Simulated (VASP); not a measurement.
# PdSeO in VASP: settings compared

The runs below take PdSeO through single point, with PBE, r2SCAN.

All numbers are computed with VASP 6.6.1; they aren't measurements. Logs are shortened: lines on timing, memory, paths and dates and some standing lists are left out, and cuts for length are marked.

## Step 1: The cell of the first run

The cell holds a slab with vacuum, 3 atoms: a = 3.278 Å, b = 3.278 Å, c = 29.353 Å, α = 90.00°, β = 90.00°, γ = 120.00°.

## Step 2: Single point, PBE (strain -3.0%)

Input file INCAR:

```
SYSTEM = PdSeO
ALGO = Normal
DIPOL = 0.5 0.5 0.307
EDIFF = 1E-6
ENCUT = 520
GGA = PE
IDIPOL = 3
ISIF = 2
ISMEAR = -1
LASPH = .True.
LCHARG = .False.
LDIPOL = .True.
LREAL = .False.
LWAVE = .False.
NBANDS = 18
NELM = 60
PREC = Accurate
SIGMA = 0.02
```

Input file KPOINTS:

```
k-points
0
Gamma
  12 12 1
  0 0 0
```

Input file POSCAR:

```
PdSeO
1.0
    3.2777280896      0.0000000000      0.0000000000
   -1.6388640448      2.8385957923      0.0000000000
    0.0000000000      0.0000000000     29.3526821848
Pd O Se
1 1 1
Direct
    0.0000000000      0.0000000000      0.3119803488
    0.3333333333      0.6666666667      0.3456208903
    0.6666666667      0.3333333333      0.2622465565
```

Potentials or basis: VASP PAW PBE potentials, release 64 (Pd, O, Se).

Launch:

```bash
> cat potpaw_PBE.64/Pd/POTCAR potpaw_PBE.64/O/POTCAR potpaw_PBE.64/Se/POTCAR > POTCAR
> mpirun -np 1 vasp_std > vasp.out
```

OUTCAR:

```text
SYSTEM = PdSeO
   EDIFF = 1E-6
   ENCUT = 520
   GGA = PE
   ISIF = 2
   ISMEAR = -1
   LASPH = .True.
   LREAL = .False.
   NELM = 60
   PREC = Accurate

 ion  position               nearest neighbor table
   1  0.000  0.000  0.312-   2 2.13   2 2.13   2 2.13   3 2.39   3 2.39   3 2.39
   2  0.333  0.667  0.346-   1 2.13   1 2.13   1 2.13
   3  0.667  0.333  0.262-   1 2.39   1 2.39   1 2.39

  LATTYP: Found a hexagonal cell.
 ALAT       =     3.2777280896
 C/A-ratio  =     8.9551913345

  Lattice vectors:

 A1 = (   3.2777280896,   0.0000000000,   0.0000000000)
 A2 = (  -1.6388640448,   2.8385957923,   0.0000000000)
 A3 = (   0.0000000000,   0.0000000000,  29.3526821848)

Analysis of symmetry for initial positions (statically):
=====================================================================
 Subroutine PRICEL returns:
 Original cell was already a primitive cell.

 Routine SETGRP: Setting up the symmetry group for a
 hexagonal supercell.

 Subroutine GETGRP returns: Found  6 space group operations
 (whereof  6 operations were pure point group operations)
 out of a pool of 24 trial point group operations.

The static configuration has the point symmetry C_3v.

Analysis of symmetry for dynamics (positions and initial velocities):
=====================================================================
 Subroutine PRICEL returns:
 Original cell was already a primitive cell.

 Routine SETGRP: Setting up the symmetry group for a
 hexagonal supercell.

 Subroutine GETGRP returns: Found  6 space group operations
 (whereof  6 operations were pure point group operations)
 out of a pool of 24 trial point group operations.

The dynamic configuration has the point symmetry C_3v.

 Subroutine INISYM returns: Found  6 space group operations
 (whereof  6 operations are pure point group operations),
 and found     1 'primitive' translations

----------------------------------------------------------------------------------------

                                     Primitive cell

  volume of cell :     273.1016

  direct lattice vectors                    reciprocal lattice vectors
     3.277728090  0.000000000  0.000000000     0.305089371  0.176143430  0.000000000
    -1.638864045  2.838595792  0.000000000     0.000000000  0.352286861  0.000000000
     0.000000000  0.000000000 29.352682185     0.000000000  0.000000000  0.034068437

  length of vectors
     3.277728090  3.277728090 29.352682185     0.352286861  0.352286861  0.034068437

  position of ions in fractional coordinates (direct lattice)
     0.000000000  0.000000000  0.311980349
     0.333333333  0.666666667  0.345620890
     0.666666667  0.333333333  0.262246557

  ion indices of the primitive-cell ions
   primitive index   ion index
                 1           1
                 2           2
                 3           3

----------------------------------------------------------------------------------------

 KPOINTS: k-points

Automatic generation of k-mesh.
 Grid dimensions read from file:
 generate k-points for:   12   12    1

 Generating k-lattice:

  Cartesian coordinates                     Fractional coordinates (reciprocal lattice)
     0.025424114  0.014678619  0.000000000     0.083333333  0.000000000  0.000000000
     0.000000000  0.029357238  0.000000000     0.000000000  0.083333333  0.000000000
     0.000000000  0.000000000  0.034068437     0.000000000  0.000000000  1.000000000

  Length of vectors
     0.029357238  0.029357238  0.034068437

  Shift w.r.t. Gamma in fractional coordinates (k-lattice)
     0.000000000  0.000000000  0.000000000

 Subroutine IBZKPT returns following result:
 ===========================================

 Found     19 irreducible k-points:

 Following reciprocal coordinates:
            Coordinates               Weight
  0.000000  0.000000  0.000000      1.000000
  0.083333 -0.000000  0.000000      6.000000
  0.166667 -0.000000  0.000000      6.000000
  0.250000  0.000000  0.000000      6.000000
  0.333333 -0.000000  0.000000      6.000000
  0.416667 -0.000000  0.000000      6.000000
[... 11 lines left out ...]
  0.333333  0.250000  0.000000     12.000000
  0.333333  0.333333  0.000000      2.000000
   k-points           NKPTS =     19   k-points in BZ     NKDIM =     19   number of bands    NBANDS=     18
   number of dos      NEDOS =    301   number of ions     NIONS =      3
   total plane-waves  NPLWV = 129024
   dimension x,y,z NGX =    24 NGY =   24 NGZ =  224
   dimension x,y,z NGXF=    48 NGYF=   48 NGZF=  448
   ions per type =               1   1   1
   NGX,Y,Z   is equivalent  to a cutoff of  12.17, 12.17, 12.69 a.u.
   NGXF,Y,Z  is equivalent  to a cutoff of  24.35, 24.35, 25.37 a.u.
 SYSTEM =  PdSeO
   PREC   = accura    normal or accurate (medium, high low for compatibility)
   ISTART =      0    job   : 0-new  1-cont  2-samecut
   ICHARG =      2    charge: 1-file 2-atom 10-const
   ISPIN  =      1    spin polarized calculation?
   LNONCOLLINEAR =      F non collinear calculations
   LSORBIT =      F    spin-orbit coupling
   LASPH  =      T    aspherical Exc in radial PAW
   ENCUT  =  520.0 eV  38.22 Ry    6.18 a.u.   6.09  6.09 54.58*2*pi/ulx,y,z
   NELM   =     60;   NELMIN=  2; NELMDL= -5     # of ELM steps
   EDIFF  = 0.1E-05   stopping-criterion for ELM
   LREAL  =      F    real-space projection
   EDIFFG = 0.1E-04   stopping-criterion for IOM
   NSW    =      0    number of steps for IOM
   IBRION =     -1    ionic relax: 0-MD 1-quasi-New 2-CG
   NFREE  =      0    steps in history (QN), initial steepest desc. (CG)
   ISIF   =      2    stress and relaxation
   ISYM   =      2    0-nonsym 1-usesym 2-fastsym
   POTIM  = 0.5000    time-step for ionic-motion
   TEBEG  =    0.0;   TEEND  =   0.0 temperature during run
   PSTRESS=    0.0 pullay stress
   NELECT =      22.0000    total number of electrons
   NUPDOWN=      -1.0000    fix difference up-down
   EMIN   =  10.00;   EMAX   =-10.00  energy-range for DOS
   EFERMI =   0.00;   METHOD = LEGACY
   ISMEAR =    -1;   SIGMA  =   0.02  broadening in eV -4-tet -1-fermi 0-gaus
   EFERMI_NEDOS =   21; number of points for ismear=-14 and -15
   IALGO  =     38    algorithm
   IMIX   =      4    mixing-type and parameters
     AMIX     =   0.40;   BMIX     =  1.00
     AMIX_MAG =   1.60;   BMIX_MAG =  1.00
  volume/ion in A,a.u.               =      91.03       614.33
  Fermi-wavevector in a.u.,A,eV,Ry     =   0.707035  1.336103  6.801534  0.499899
  Thomas-Fermi vector in A             =   1.792976
   LORBIT       =      0    0 simple, 1 ext, 2 COOP (PROOUT), +10 PAW based schemes
   GGA     = PE    functional components
   LHFCALC =     F    Hartree Fock is set to
   AEXX    =    0.0000 exact exchange contribution
   IVDW    =     0    specifies the selected vdW correction
   LEPSILON=     F    determine dielectric tensor
   LRPA    =     F    only Hartree local field effects (RPA)
 non-spin polarized calculation
  energy-cutoff  :      520.00
  volume of cell :      273.10
 maximum number of plane-waves:      7446
   NGX = 13   NGY = 13   NGZ =109

 number of electron      22.0000002 magnetization

 dipolmoment           0.000000      0.000000      0.149193 electrons x Angstroem

 Free energy of the ion-electron system (eV)
  ---------------------------------------------------
  ext. energy  EPLUGINS =         0.00000000
  ---------------------------------------------------
  free energy    TOTEN  =       -13.95810381 eV

  energy without entropy =      -13.95808626  energy(sigma->0) =      -13.95809504

 E-fermi :  -4.2599     XC(G=0):  -2.2400

 val. band max:       -4.4324987319   @ k =   0.1667   0.0833   0.0000
 cond. band min:      -4.1338351234   @ k =   0.3333   0.3333   0.0000
 fundamental gap:      0.2986636085
 Fermi energy:        -4.2599040461

 k-point     1 :       0.0000    0.0000    0.0000
  band No.  band energies     occupation
      1     -21.5754      2.00000
      2     -18.6892      2.00000
      3      -9.9302      2.00000
      4      -9.7697      2.00000
      5      -9.7697      2.00000
      6      -7.4319      2.00000
[... 10 lines left out ...]
     17       2.0147      0.00000
     18       2.9261      0.00000

 k-point     2 :       0.0833   -0.0000    0.0000
  band No.  band energies     occupation
      1     -21.5443      2.00000
      2     -18.6350      2.00000
      3     -10.0486      2.00000
      4      -9.7157      2.00000
      5      -9.5781      2.00000
      6      -7.5467      2.00000
[... 10 lines left out ...]
     17       2.1773      0.00000
     18       3.0563      0.00000

 k-point     3 :       0.1667   -0.0000    0.0000
  band No.  band energies     occupation
      1     -21.4628      2.00000
      2     -18.4716      2.00000
      3     -10.1258      2.00000
      4      -9.5757      2.00000
      5      -9.2841      2.00000
      6      -7.9300      2.00000
[... 10 lines left out ...]
     17       2.6306      0.00000
     18       3.4159      0.00000

 k-point     4 :       0.2500    0.0000    0.0000
  band No.  band energies     occupation
      1     -21.3613      2.00000
      2     -18.2045      2.00000
      3     -10.0920      2.00000
      4      -9.4200      2.00000
      5      -9.1633      2.00000
      6      -8.3824      2.00000
[... 270 lines left out ...]
      4      -9.2330      2.00000
      5      -9.0797      2.00000
      6      -8.6956      2.00000
[... 10 lines left out ...]
     17       4.8445      0.00000
     18       5.0981      0.00000

 k-point    18 :       0.3333    0.2500    0.0000
  band No.  band energies     occupation
      1     -21.1701      2.00000
      2     -17.2978      2.00000
      3     -10.4235      2.00000
      4      -9.3893      2.00000
      5      -8.9441      2.00000
      6      -8.5874      2.00000
[... 10 lines left out ...]
     17       5.5207      0.00000
     18       6.0337      0.00000

 k-point    19 :       0.3333    0.3333    0.0000
  band No.  band energies     occupation
      1     -21.1613      2.00000
      2     -17.2347      2.00000
      3     -10.3292      2.00000
      4      -9.4372      2.00000
      5      -9.0789      2.00000
      6      -8.4660      2.00000
[... 10 lines left out ...]
     17       6.3151      0.00000
     18       6.5477      0.00000

------------------------ aborting loop because EDIFF is reached ----------------------------------------

 vacuum level on the upper side and lower side of the slab       (xc-potential included)         1.399        -1.433

  FORCE on cell =-STRESS in cart. coord.  units (eV):
  Direction    XX          YY          ZZ          XY          YZ          ZX
  --------------------------------------------------------------------------------------
  -------------------------------------------------------------------------------------
  Total        2.5189065      2.5189065      0.8211482      0.0000000      0.0000000      0.0000000
  in kB       14.7774114     14.7774114      4.8173464      0.0000000      0.0000000      0.0000000
  external PRESSURE =      11.4573897 kB  Pullay stress =       0.0000000 kB

 VOLUME and BASIS-vectors are now :
 -----------------------------------------------------------------------------
  energy-cutoff  :      520.00
  volume of cell :      273.10
      direct lattice vectors                 reciprocal lattice vectors
     3.277728090  0.000000000  0.000000000     0.305089371  0.176143430  0.000000000
    -1.638864045  2.838595792  0.000000000     0.000000000  0.352286861  0.000000000
     0.000000000  0.000000000 29.352682185     0.000000000  0.000000000  0.034068437

 POSITION                                       TOTAL-FORCE (eV/Angst)
 -----------------------------------------------------------------------------------
      0.00000      0.00000      9.15746         0.000000     -0.000000      0.100093
     -0.00000      1.89240     10.14490        -0.000000     -0.000000      0.285044
      1.63886      0.94620      7.69764         0.000000      0.000000     -0.385138
 -----------------------------------------------------------------------------------
    total drift:                                0.000000     -0.000000      0.000013

  FREE ENERGIE OF THE ION-ELECTRON SYSTEM (eV)
  ---------------------------------------------------
  free  energy   TOTEN  =       -13.9581038093 eV

  energy  without entropy=      -13.9580862630  energy(sigma->0) =      -13.95809504

 vacuum level on the upper side and lower side of the slab         3.360         0.491
```

Run time: 62 s. Hardware: 1 thread of Intel Xeon 6975P-C (Granite Rapids), shared host; peak memory 0.4 GiB.

Results:

- Free energy: -13.9581 eV
- Largest force: 0.385 eV/Å
- Band gap on the k mesh: 0.30 eV (least direct gap 0.98 eV)

Forces in eV/Å, atoms in the order of the input:
```
Pd   0.000  0.000  0.100
O    0.000  0.000  0.285
Se   0.000  0.000 -0.385
```

Levels at points of the mesh, in eV from the valence-band top:
```tsv
k point	band 9	band 10	band 11	band 12	band 13	band 14
(0.00, 0.00, 0.00)	-0.41	-0.27	-0.27	2.80	2.80	4.26
(0.50, 0.00, 0.00)	-1.75	-1.58	-1.03	1.77	2.22	5.95
```

Caveat: the cell differs from its parent crystal (strain -3.0%); semilocal functionals underestimate gaps, and a narrow one can read as zero.

(Part 1 of 2 ends here.)
